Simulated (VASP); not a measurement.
## MgO: single point with PBE

MgO:

```xyz
12
Lattice="-3.5213 0.0000 0.0000 -1.7607 -3.0495 0.0000 -2.6410 -2.0330 12.7181" Properties=species:S:1:pos:R:3 pbc="T T T"
Mg   -3.5213   -2.0330    1.0601
Mg   -3.5213   -2.0330    5.2994
Mg   -3.5213   -2.0330    9.5388
Mg   -1.7607   -1.0165   11.6585
Mg   -1.7607   -1.0165    3.1797
Mg   -1.7607   -1.0165    7.4191
O    -3.5213   -2.0330   11.6585
O    -3.5213   -2.0330    3.1797
O    -3.5213   -2.0330    7.4191
O    -1.7607   -1.0165    1.0601
O    -1.7607   -1.0165    5.2994
O    -1.7607   -1.0165    9.5388
```

This cell differs from its parent crystal: the part above a cut slid along it.

```yaml
Program: VASP 6.6.1
Task: single point
Functional: PBE
Potentials_or_basis: VASP PAW PBE potentials, release 64 (Mg, O)
Cutoff: 520 eV
k_mesh: 7 × 7 × 2
Occupations: gaussian, width 0.05 eV
Spin: no spin polarisation
```

```json
{"Pressure": "0.0 GPa", "Largest force": "3.152 eV/Å", "Band gap on the k mesh": "2.55 eV"}
```

Forces in eV/Å, atoms in the order of the input:
```
Mg   1.664 -0.231  2.668
Mg  -0.001 -0.001  0.002
Mg   0.000  0.032 -0.033
Mg  -1.664  0.231 -2.668
Mg   0.000 -0.032  0.033
Mg   0.001  0.001 -0.002
O    0.183  0.917 -0.512
O   -0.034 -0.023 -0.010
O    0.001  0.000 -0.002
O   -0.183 -0.917  0.512
O   -0.001  0.000  0.002
O    0.034  0.023  0.010
```

Stress tensor (GPa, compression positive):
```
-2.89  3.21  3.40
 3.21 -4.47 -3.27
 3.40 -3.27  7.45
```

Levels at points of the mesh, in eV from the valence-band top:
| k point | band 22 | band 23 | band 24 | band 25 | band 26 | band 27 |
| --- | --- | --- | --- | --- | --- | --- |
| (0.00, 0.00, 0.00) | -1.15 | -0.96 | 0.00 | 2.55 | 4.20 | 4.64 |
| (0.00, 0.00, 0.50) | -1.10 | -0.85 | -0.29 | 2.89 | 3.51 | 5.51 |

It took 10 min on 1 thread of Intel Xeon 8259CL, with other jobs on the host, peak memory 0.33 GiB.

Caveat: the cell differs from its parent crystal (the part above a cut slid along it); the stress differs along the axes, from -4 to 7 GPa; forces of over 1 eV/Å act on the atoms, so gaps and moduli don't describe the material at rest. A k mesh can miss the band edges.
